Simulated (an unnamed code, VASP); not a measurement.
One calculation of KRb2Tl6V, two programs

```xyz
10
Lattice="0.0000 5.2052 5.2052 5.2052 0.0000 5.2052 5.2052 5.2052 0.0000" Properties=species:S:1:pos:R:3 pbc="T T T"
Rb    2.6026    2.6026    2.6026
Rb    7.8078    7.8078    7.8078
K     5.2052    5.2052    5.2052
Tl    2.2903    5.2052    5.2052
Tl    5.2052    2.2903    5.2052
Tl    8.1201    5.2052    5.2052
Tl    5.2052    8.1201    5.2052
Tl    5.2052    5.2052    2.2903
Tl    5.2052    5.2052    8.1201
V     0.0000    0.0000    0.0000
```

Alike in both runs: task single point; functional r2SCAN; k mesh 6 × 6 × 6; occupations fermi-dirac, width 0.0135 eV; no spin polarisation.

|  | VASP | unnamed code |
| --- | --- | --- |
| version | VASP 6.6.1 | unnamed code |
| potentials or method | VASP PAW PBE potentials, release 64 (Rb_sv, K_sv, Tl_d, V_sv) | PAW plane waves |
| plane-wave cutoff (eV) | 520 | 500 |
| valence electrons in the cell | 118 | 118 |

The unnamed code gave:

| Item | Value |
| --- | --- |
| pressure (GPa) | 20.5 |
| rms of the force components (eV/Å) | 1.847 |

Task: What did VASP give for the same quantities?

Result: Pressure (GPa): 20.8; rms of the force components (eV/Å): 1.883.

VASP's potentials were made for PBE, not for r2SCAN. Atom by atom the forces differ by 0.036 eV/Å (rms over components).

Neither program's run includes spin-orbit coupling.
